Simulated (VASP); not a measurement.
# MnS (Fm-3m) in VASP: a series of runs, part 2 of 2

VASP 6.6.1.

**4. Single point, r2SCAN+D3(BJ), collinear spin, ferromagnetic start**

This run uses another cell than the first one, of 18.02 Å³/atom, 1.041 times its volume.

Input file POSCAR:

```
MnS
1.0
    0.0000000000      2.6217488470      2.6217488470
    2.6217488470      0.0000000000      2.6217488470
    2.6217488470      2.6217488470      0.0000000000
Mn S
1 1
Direct
    0.0000000000      0.0000000000      0.0000000000
    0.5000000000      0.5000000000      0.5000000000
```

Input file INCAR.step1:

```
SYSTEM = MnS
PREC     = Accurate       ! precision mode
ENCUT    = 520            ! plane-wave cutoff, eV
ISMEAR   = -1             ! smearing method
SIGMA    = 0.05           ! smearing width, eV
LREAL    = .FALSE.        ! projectors in reciprocal space
LASPH    = .TRUE.         ! aspherical terms in the spheres
NELM     = 150            ! most SCF steps
ISPIN    = 2              ! spin polarisation
MAGMOM   = 4 0            ! initial moments
LMAXMIX  = 4              ! l up to which the mixer works
NBANDS   = 20             ! bands
GGA      = PE             ! functional
ALGO     = Normal         ! electronic algorithm
EDIFF    = 1E-4           ! SCF threshold, eV
LWAVE    = .TRUE.         ! write WAVECAR
LCHARG   = .FALSE.        ! write CHGCAR
```

Input file INCAR.step2:

```
SYSTEM = MnS
PREC     = Accurate       ! precision mode
ENCUT    = 520            ! plane-wave cutoff, eV
EDIFF    = 1E-7           ! SCF threshold, eV
ISMEAR   = -1             ! smearing method
SIGMA    = 0.05           ! smearing width, eV
LREAL    = .FALSE.        ! projectors in reciprocal space
LASPH    = .TRUE.         ! aspherical terms in the spheres
NELM     = 150            ! most SCF steps
ALGO     = Normal         ! electronic algorithm
ISIF     = 2              ! what is computed and relaxed
LWAVE    = .FALSE.        ! write WAVECAR
LCHARG   = .FALSE.        ! write CHGCAR
ISPIN    = 2              ! spin polarisation
MAGMOM   = 4 0            ! initial moments
LORBIT   = 11             ! projections on sites
LMAXMIX  = 4              ! l up to which the mixer works
METAGGA  = R2SCAN         ! meta-GGA
LMIXTAU  = .TRUE.       
IVDW     = 12             ! dispersion correction
VDW_S6   = 1.0          
VDW_S8   = 0.78981345   
VDW_A1   = 0.49484001   
VDW_A2   = 5.73083694   
NBANDS   = 20             ! bands
ISTART   = 1
```

Input file KPOINTS:

```
Automatic mesh
0
G
  9 9 9
  0 0 0
```

Potentials or basis: VASP PAW PBE potentials, release 64 (Mn_pv, S).

On the command line:

```sh
> cat potpaw_PBE.64/Mn_pv/POTCAR potpaw_PBE.64/S/POTCAR > POTCAR
> cp INCAR.step1 INCAR
> mpirun -np 1 vasp_std > vasp.out
> cp INCAR.step2 INCAR
> mpirun -np 1 vasp_std > vasp.out
```

OUTCAR:

```text
SYSTEM = MnS
   PREC = Accurate
   ENCUT = 520
   EDIFF = 1E-7
   ISMEAR = -1
   LREAL = .FALSE.
   LASPH = .TRUE.
   NELM = 150
   ISIF = 2
   ISPIN = 2
   LORBIT = 11
   METAGGA = R2SCAN
   IVDW = 12
   ISTART = 1
 IVDW          = 12

 ion  position               nearest neighbor table
   1  0.000  0.000  0.000-   2 2.62   2 2.62   2 2.62   2 2.62   2 2.62   2 2.62
   2  0.500  0.500  0.500-   1 2.62   1 2.62   1 2.62   1 2.62   1 2.62   1 2.62

  LATTYP: Found a face centered cubic cell.
 ALAT       =     5.2434976940

  Lattice vectors:

 A1 = (   0.0000000000,   2.6217488470,   2.6217488470)
 A2 = (   2.6217488470,   0.0000000000,   2.6217488470)
 A3 = (   2.6217488470,   2.6217488470,   0.0000000000)

Analysis of symmetry for initial positions (statically):
=====================================================================
 Subroutine PRICEL returns:
 Original cell was already a primitive cell.

 Routine SETGRP: Setting up the symmetry group for a
 face centered cubic supercell.

 Subroutine GETGRP returns: Found 48 space group operations
 (whereof 48 operations were pure point group operations)
 out of a pool of 48 trial point group operations.

The static configuration has the point symmetry O_h .

Analysis of symmetry for dynamics (positions and initial velocities):
=====================================================================
 Subroutine PRICEL returns:
 Original cell was already a primitive cell.

 Routine SETGRP: Setting up the symmetry group for a
 face centered cubic supercell.

 Subroutine GETGRP returns: Found 48 space group operations
 (whereof 48 operations were pure point group operations)
 out of a pool of 48 trial point group operations.

The dynamic configuration has the point symmetry O_h .

Analysis of structural, dynamic, and magnetic symmetry:
=====================================================================
 Subroutine PRICEL returns:
 Original cell was already a primitive cell.

 Routine SETGRP: Setting up the symmetry group for a
 face centered cubic supercell.

 Subroutine GETGRP returns: Found 48 space group operations
 (whereof 48 operations were pure point group operations)
 out of a pool of 48 trial point group operations.

The overall configuration has the point symmetry O_h .

 Subroutine INISYM returns: Found 48 space group operations
 (whereof 48 operations are pure point group operations),
 and found     1 'primitive' translations

----------------------------------------------------------------------------------------

                                     Primitive cell

  volume of cell :      36.0415

  direct lattice vectors                    reciprocal lattice vectors
     0.000000000  2.621748847  2.621748847    -0.190712394  0.190712394  0.190712394
     2.621748847  0.000000000  2.621748847     0.190712394 -0.190712394  0.190712394
     2.621748847  2.621748847  0.000000000     0.190712394  0.190712394 -0.190712394

  length of vectors
     3.707712777  3.707712777  3.707712777     0.330323557  0.330323557  0.330323557

  position of ions in fractional coordinates (direct lattice)
[... 8 lines left out ...]
----------------------------------------------------------------------------------------

 KPOINTS: Automatic mesh

Automatic generation of k-mesh.
 Grid dimensions read from file:
 generate k-points for:    9    9    9

 Generating k-lattice:

  Cartesian coordinates                     Fractional coordinates (reciprocal lattice)
[... 56 lines left out ...]
   LSORBIT =      F    spin-orbit coupling
   LASPH  =      T    aspherical Exc in radial PAW
   ENCUT  =  520.0 eV  38.22 Ry    6.18 a.u.   6.89  6.89  6.89*2*pi/ulx,y,z
   NELM   =    150;   NELMIN=  2; NELMDL=  0     # of ELM steps
   EDIFF  = 0.1E-06   stopping-criterion for ELM
   LREAL  =      F    real-space projection
   EDIFFG = 0.1E-05   stopping-criterion for IOM
   NSW    =      0    number of steps for IOM
   IBRION =     -1    ionic relax: 0-MD 1-quasi-New 2-CG
   NFREE  =      0    steps in history (QN), initial steepest desc. (CG)
   ISIF   =      2    stress and relaxation
   ISYM   =      2    0-nonsym 1-usesym 2-fastsym
   POTIM  = 0.5000    time-step for ionic-motion
   TEBEG  =    0.0;   TEEND  =   0.0 temperature during run
   PSTRESS=    0.0 pullay stress
   NELECT =      19.0000    total number of electrons
   NUPDOWN=      -1.0000    fix difference up-down
   EMIN   =  10.00;   EMAX   =-10.00  energy-range for DOS
   EFERMI =   0.00;   METHOD = LEGACY
   ISMEAR =    -1;   SIGMA  =   0.05  broadening in eV -4-tet -1-fermi 0-gaus
   EFERMI_NEDOS =   21; number of points for ismear=-14 and -15
   IALGO  =     38    algorithm
   IMIX   =      4    mixing-type and parameters
     AMIX     =   0.40;   BMIX     =  1.00
     AMIX_MAG =   1.60;   BMIX_MAG =  1.00
  volume/ion in A,a.u.               =      18.02       121.61
  Fermi-wavevector in a.u.,A,eV,Ry     =   1.322488  2.499139 23.796229  1.748973
  Thomas-Fermi vector in A             =   2.452165
   LORBIT       =     11    0 simple, 1 ext, 2 COOP (PROOUT), +10 PAW based schemes
   METAGGA = R2SCAN    functional components
   LHFCALC =     F    Hartree Fock is set to
   AEXX    =    0.0000 exact exchange contribution
   IVDW    =    12    specifies the selected vdW correction
   LEPSILON=     F    determine dielectric tensor
   LRPA    =     F    only Hartree local field effects (RPA)
 spin polarized calculation
  energy-cutoff  :      520.00
  volume of cell :       36.04
 maximum number of plane-waves:       984
   NGX = 13   NGY = 13   NGZ = 13

 number of electron      18.9999988 magnetization       4.9867122

 Free energy of the ion-electron system (eV)
  ---------------------------------------------------
  ext. energy  EPLUGINS =         0.00000000
  ---------------------------------------------------
  free energy    TOTEN  =       -24.87510436 eV

  energy without entropy =      -24.87365904  energy(sigma->0) =      -24.87438170

 E-fermi :   6.4368     XC(G=0): -11.1100

 val. band max:        6.3771875720   @ k =   0.4444   0.4444   0.0000
 cond. band min:       6.6265737215   @ k =   0.3333   0.3333   0.0000
 fundamental gap:      0.2493861495
 Fermi energy:         6.4367900172

 spin component 1

 k-point     1 :       0.0000    0.0000    0.0000
  band No.  band energies     occupation
      1     -46.8633      1.00000
      2     -46.8633      1.00000
      3     -46.8633      1.00000
      4      -8.6825      1.00000
      5       2.3751      1.00000
      6       2.3751      1.00000
[... 541 lines left out ...]
     19      21.5546      0.00000
     20      21.5546      0.00000

 [... further k-points ...]

 spin component 2

 k-point     1 :       0.0000    0.0000    0.0000
  band No.  band energies     occupation
      1     -40.5899      1.00000
      2     -40.5899      1.00000
      3     -40.5898      1.00000
      4      -8.3349      1.00000
      5       4.7254      1.00000
      6       4.7254      1.00000
[... 541 lines left out ...]
     19      22.2901      0.00000
     20      22.2901      0.00000

 [... further k-points ...]

------------------------ aborting loop because EDIFF is reached ----------------------------------------

 Edisp (eV)   -0.37606

 E8    (eV) :    -0.1195

  FORCE on cell =-STRESS in cart. coord.  units (eV):
  Direction    XX          YY          ZZ          XY          YZ          ZX
  --------------------------------------------------------------------------------------
  -------------------------------------------------------------------------------------
  Total      -0.63612    -0.63612    -0.63612     0.00000    -0.00000    -0.00000
  in kB     -28.27780   -28.27780   -28.27780     0.00000    -0.00000    -0.00000
  external pressure =      -28.28 kB  Pullay stress =        0.00 kB

 VOLUME and BASIS-vectors are now :
 -----------------------------------------------------------------------------
  energy-cutoff  :      520.00
  volume of cell :       36.04
      direct lattice vectors                 reciprocal lattice vectors
     0.000000000  2.621748847  2.621748847    -0.190712394  0.190712394  0.190712394
     2.621748847  0.000000000  2.621748847     0.190712394 -0.190712394  0.190712394
     2.621748847  2.621748847  0.000000000     0.190712394  0.190712394 -0.190712394

 POSITION                                       TOTAL-FORCE (eV/Angst)
 -----------------------------------------------------------------------------------
      0.00000      0.00000      0.00000        -0.000000     -0.000000      0.000000
      2.62175      2.62175      2.62175         0.000000      0.000000     -0.000000
 -----------------------------------------------------------------------------------
    total drift:                               -0.000000      0.000000      0.000000

  FREE ENERGIE OF THE ION-ELECTRON SYSTEM (eV)
  ---------------------------------------------------
  free  energy   TOTEN  =       -25.2511595776 eV

  energy  without entropy=      -25.2497142630  energy(sigma->0) =      -25.25043692

 total charge

# of ion       s       p       d       tot
------------------------------------------
    1        0.215   6.155   4.891  11.261
    2        1.310   2.472   0.000   3.781
--------------------------------------------------
tot          1.525   8.626   4.891  15.042

 magnetization (x)

# of ion       s       p       d       tot
------------------------------------------
    1        0.050   0.036   4.420   4.507
    2        0.029   0.105   0.000   0.134
--------------------------------------------------
tot          0.079   0.141   4.420   4.641
```

Run time: 6.1 min. Hardware: 1 thread of Intel Xeon Platinum 8375C at 2.90GHz (Ice Lake), shared host; peak memory 0.21 GiB.

Results:

- Free energy: -25.2512 eV
- Pressure: -2.8 GPa
- Net moment: 4.99 μB per cell
- Site moments: Mn +4.51; S +0.13 μB
- Valence electrons inside the program's atomic spheres: Mn 11.26; S 3.78
- Dispersion energy per atom: -0.188 eV

Caveat: the PAW data sets were made with another functional, which shifts forces and pressure a little; a cell with one magnetic atom can't hold antiferromagnetic order, which such compounds often take; semilocal functionals often make such compounds metallic where correlation or magnetic order opens a gap, which also shifts bond lengths; pairwise dispersion overbinds metals, which lowers pressure and volume.

**5. Single point, r2SCAN+D3(BJ), collinear spin, ferromagnetic start**

This run uses another cell than the first one, of 18.37 Å³/atom, 1.061 times its volume.

Input file POSCAR:

```
MnS
1.0
    0.0000000000      2.6387736672      2.6387736672
    2.6387736672      0.0000000000      2.6387736672
    2.6387736672      2.6387736672      0.0000000000
Mn S
1 1
Direct
    0.0000000000      0.0000000000      0.0000000000
    0.5000000000      0.5000000000      0.5000000000
```

Input file INCAR.step1:

```
PREC = Accurate
ENCUT = 520
ISMEAR = -1
SIGMA = 0.05
LREAL = F
LASPH = T
NELM = 150
ISPIN = 2
MAGMOM = 4 0
LMAXMIX = 4
NBANDS = 20
GGA = PE
ALGO = Normal
EDIFF = 1E-4
LWAVE = T
LCHARG = F
```

Input file INCAR.step2:

```
PREC = Accurate
ENCUT = 520
EDIFF = 1E-7
ISMEAR = -1
SIGMA = 0.05
LREAL = F
LASPH = T
NELM = 150
ALGO = Normal
ISIF = 2
LWAVE = F
LCHARG = T
ISPIN = 2
MAGMOM = 4 0
LORBIT = 11
LMAXMIX = 4
METAGGA = R2SCAN
LMIXTAU = T
IVDW = 12
VDW_S6 = 1.0
VDW_S8 = 0.78981345
VDW_A1 = 0.49484001
VDW_A2 = 5.73083694
LELF = T
LVHAR = T
NBANDS = 20
ISTART = 1
```

Input file KPOINTS:

```
regular mesh
0
Gamma
  9 9 9
```

On the command line:

```sh
> cat potpaw_PBE.64/Mn_pv/POTCAR potpaw_PBE.64/S/POTCAR > POTCAR
> cp INCAR.step1 INCAR
> mpirun -np 1 vasp_std > vasp.out
> cp INCAR.step2 INCAR
> mpirun -np 1 vasp_std > vasp.out
```

It took 5.7 min on 1 thread of Intel Xeon Platinum 8375C at 2.90GHz (Ice Lake), shared host; peak memory 0.21 GiB.

The run converged. Its results:

| Property | Result |
| --- | --- |
| Free energy | -25.2357 eV |
| Pressure | -4.2 GPa |
| Band gap on the k mesh | 0.19 eV, indirect (least direct gap 2.02 eV) |
| Net moment | 4.99 μB per cell |
| Site moments | Mn +4.52; S +0.13 μB |
| Valence electrons inside the program's atomic spheres | Mn 11.24; S 3.77 |
| Dispersion energy per atom | -0.184 eV |

Levels at points of the mesh, in eV from the valence-band top:
Spin up:
```
           k point  band 9  band 10  band 11  band 12  band 13  band 14  band 15  band 16
(0.00, 0.00, 0.00)   -3.82    -1.84    -1.84    -1.84     1.96     8.90     8.90     8.90
```
Spin down:
```tsv
k point	band 4	band 5	band 6	band 7	band 8	band 9	band 10	band 11
(0.00, 0.00, 0.00)	-14.48	-1.53	-1.53	-1.53	1.35	1.35	1.35	1.35
```

Caveat: the PAW data sets were made with another functional, which shifts forces and pressure a little; a cell with one magnetic atom can't hold antiferromagnetic order, which such compounds often take. A k mesh can miss the band edges.

**6. Overview**

```csv
cell,gap on the mesh (eV),pressure (GPa),moment (μB)
"a = 3.659 Å, angles 60.0°, 2 atoms",none,0.2,4.96
"a = 3.683 Å, angles 60.0°, 2 atoms",none,-1.3,4.98
"a = 3.708 Å, angles 60.0°, 2 atoms",-,-2.8,4.99
"a = 3.732 Å, angles 60.0°, 2 atoms",0.19,-4.2,4.99
```

Alike in all rows: task single point; level r2SCAN+D3(BJ); potentials or basis VASP PAW PBE potentials, release 64 (Mn_pv, S); spin collinear, ferromagnetic start; k mesh 9 × 9 × 9; cutoff (eV) 520; smearing fermi-dirac 0.05 eV.

Caveats: the PAW data sets were made with another functional, which shifts forces and pressure a little; a cell with one magnetic atom can't hold antiferromagnetic order, which such compounds often take; semilocal functionals often make such compounds metallic where correlation or magnetic order opens a gap, which also shifts bond lengths (some runs); pairwise dispersion overbinds metals, which lowers pressure and volume (some runs).

Total energies depend on the potentials used, so only differences within one code and one set of settings carry meaning.
